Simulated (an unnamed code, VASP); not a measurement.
# Ba3As2: VASP beside the unnamed code

INCAR

```
ALGO = Normal ; EDIFF = 1E-7
EDIFFG = -0.08 ; ENCUT = 510
GGA = PE ; GGA_COMPAT = F
IBRION = 2 ; ISIF = 3
ISMEAR = 0 ; LASPH = T
LCHARG = F ; LREAL = F
LWAVE = F ; NELM = 120
NELMIN = 4 ; NSW = 36
PREC = Accurate ; SIGMA = 0.2
```

Contents of KPOINTS:

```
k-points
0
Gamma
  3 3 3
```

File POSCAR:

```
Ba3As2
1.0
    0.0000000000      5.7054728800      5.7054728800
    5.7054728800      0.0000000000      5.7054728800
    5.7054728800      5.7054728800      0.0000000000
Ba As
6 4
Direct
    0.7383996800      0.2616003200      0.2616003200
    0.2616003200      0.7383996800      0.7383996800
    0.2616003200      0.7383996800      0.2616003200
    0.7383996800      0.2616003200      0.7383996800
    0.2616003200      0.2616003200      0.7383996800
    0.7383996800      0.7383996800      0.2616003200
    0.2500000000      0.2500000000      0.2500000000
    0.5000000000      0.5000000000      0.5000000000
    0.7500000000      0.7500000000      0.7500000000
    0.0000000000      0.0000000000      0.0000000000
```

Input for the unnamed code:

```yaml
crystal:
  lattice:
    - [0.0, 5.70547288, 5.70547288]
    - [5.70547288, 0.0, 5.70547288]
    - [5.70547288, 5.70547288, 0.0]
  atoms:
    - { symbol: Ba, position: [0.73839968, 0.26160032, 0.26160032] }
    - { symbol: Ba, position: [0.26160032, 0.73839968, 0.73839968] }
    - { symbol: Ba, position: [0.26160032, 0.73839968, 0.26160032] }
    - { symbol: Ba, position: [0.73839968, 0.26160032, 0.73839968] }
    - { symbol: Ba, position: [0.26160032, 0.26160032, 0.73839968] }
    - { symbol: Ba, position: [0.73839968, 0.73839968, 0.26160032] }
    - { symbol: As, position: [0.25, 0.25, 0.25] }
    - { symbol: As, position: [0.5, 0.5, 0.5] }
    - { symbol: As, position: [0.75, 0.75, 0.75] }
    - { symbol: As, position: [0.0, 0.0, 0.0] }
basis:
  ecutwfc: 420
kpoints:
  mp_grid: { grid: [3, 3, 3] }
hamiltonian:
  xc: pbe
scf:
  occupations: { method: gaussian, width: 0.2 }
  lower_state_search: "off"
output:
  forces: true
  stress: true
  eigenvalues: true
relax:
  adjacent_minimum: "off"
  f_tol: 0.08
  max_steps: 16
  cell: { stress_tol: 0.8 }
```

Alike in both runs: task relaxation of cell and atoms; functional PBE; k mesh 3 × 3 × 3; occupations gaussian, width 0.2 eV; no spin polarisation.

|  | VASP | unnamed code |
| --- | --- | --- |
| version | VASP 6.6.1 | unnamed code |
| potentials or method | VASP PAW PBE potentials, release 64 (Ba_sv, As_d) | scalar-relativistic, plane waves, PAW |
| plane-wave cutoff (eV) | 510 | 420 |
| valence electrons in the cell | 120 | 120 |

The unnamed code gave:

- gap on the k mesh at the Fermi level, each at its own relaxed structure (eV): none
- relaxed volume (Å³/atom): 46.55
- relaxed length of the cell vector where the two differ most in proportion (Å): 8.699

Task: What did VASP give for the same quantities?

Result: gap on the k mesh at the Fermi level, each at its own relaxed structure (eV): none; relaxed volume (Å³/atom): 47.49; relaxed length of the cell vector where the two differ most in proportion (Å): 8.757.

A gap of «none» marks a metal or a gap that the smearing closes.

Neither program's run includes spin-orbit coupling. Noted on VASP's run: the volume moved by over 15 %.

Time and hardware:

- unnamed code: 54 s of wall time on 1 thread of an Intel Xeon Platinum 8259CL (Skylake/Cascade Lake), started by `dft run input.yaml --threads 1 --pin off --max-ram 2560MiB --backend cpu --events-out ev --progress --plain --runs-dir out`.

Each time is that of a single run on a shared host, so it is rough. The unnamed code's time covers its whole relaxation, of 5 steps. The unnamed code was a development build.
